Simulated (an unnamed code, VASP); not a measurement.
# Two plane-wave programs on NaNbS3

File INCAR:

```
  PREC = Accurate
  ENCUT = 500
  EDIFF = 1E-6
  ISMEAR = 0
  SIGMA = 0.05
  LREAL = False
  LASPH = True
  NELM = 120
  ALGO = Normal
  ISIF = 2
  LWAVE = False
  LCHARG = False
  GGA = PE
  NBANDS = 27
  GGA_COMPAT = False
```

The input KPOINTS:

```
Automatic mesh
0
Gamma
  4 4 4
```

File POSCAR:

```
NaNbS3
1.0
    4.9600000000      0.0000000000      0.0000000000
    0.0000000000      4.9600000000      0.0000000000
    0.0000000000      0.0000000000      4.9600000000
Na Nb S
1 1 3
Direct
    0.0000000000      0.0000000000      0.0000000000
    0.5000000000      0.5000000000      0.5000000000
    0.5000000000      0.5000000000      0.0000000000
    0.5000000000      0.0000000000      0.5000000000
    0.0000000000      0.5000000000      0.5000000000
```

Input for the unnamed code:

```yaml
crystal:
  lattice:
    - [4.96, 0.0, 0.0]
    - [0.0, 4.96, 0.0]
    - [0.0, 0.0, 4.96]
  atoms:
    - { symbol: Na, position: [0.0, 0.0, 0.0] }
    - { symbol: Nb, position: [0.5, 0.5, 0.5] }
    - { symbol: S, position: [0.5, 0.5, 0.0] }
    - { symbol: S, position: [0.5, 0.0, 0.5] }
    - { symbol: S, position: [0.0, 0.5, 0.5] }
basis:
  ecutwfc: 420
kpoints:
  mp_grid: { grid: [4, 4, 4] }
hamiltonian:
  xc: pbe
scf:
  occupations: { method: gaussian, width: 0.05 }
output:
  forces: true
  stress: true
  eigenvalues: true
```

Alike in both runs: task single point; functional PBE; k mesh 4 × 4 × 4; occupations gaussian, width 0.05 eV; no spin polarisation.

|  | VASP | unnamed code |
| --- | --- | --- |
| version | VASP 6.6.1 | unnamed code |
| potentials or method | VASP PAW PBE potentials, release 64 (Na_pv, Nb_sv, S) | scalar-relativistic, plane waves, PAW |
| plane-wave cutoff (eV) | 500 | 420 |
| valence electrons in the cell | 38 | 40 |

|  | VASP | unnamed code | unnamed code less VASP |
| --- | --- | --- | --- |
| pressure (GPa) | -5.3 | -5.2 | +0.15 |

VASP's potentials hold 38 valence electrons a cell and the unnamed code's 40, so a difference there can come from the potentials and not from the codes.

Cost of the runs:

- unnamed code: 1.2 s of wall time on 1 thread (processor not recorded), started by `dft run input.yaml --threads 1 --pin off --max-ram 1228MiB --backend cpu --events-out ev --progress --plain --runs-dir out`.

Each time is that of a single run on a shared host, so it is rough. A run may also have computed things that aren't shown. The unnamed code was a development build.
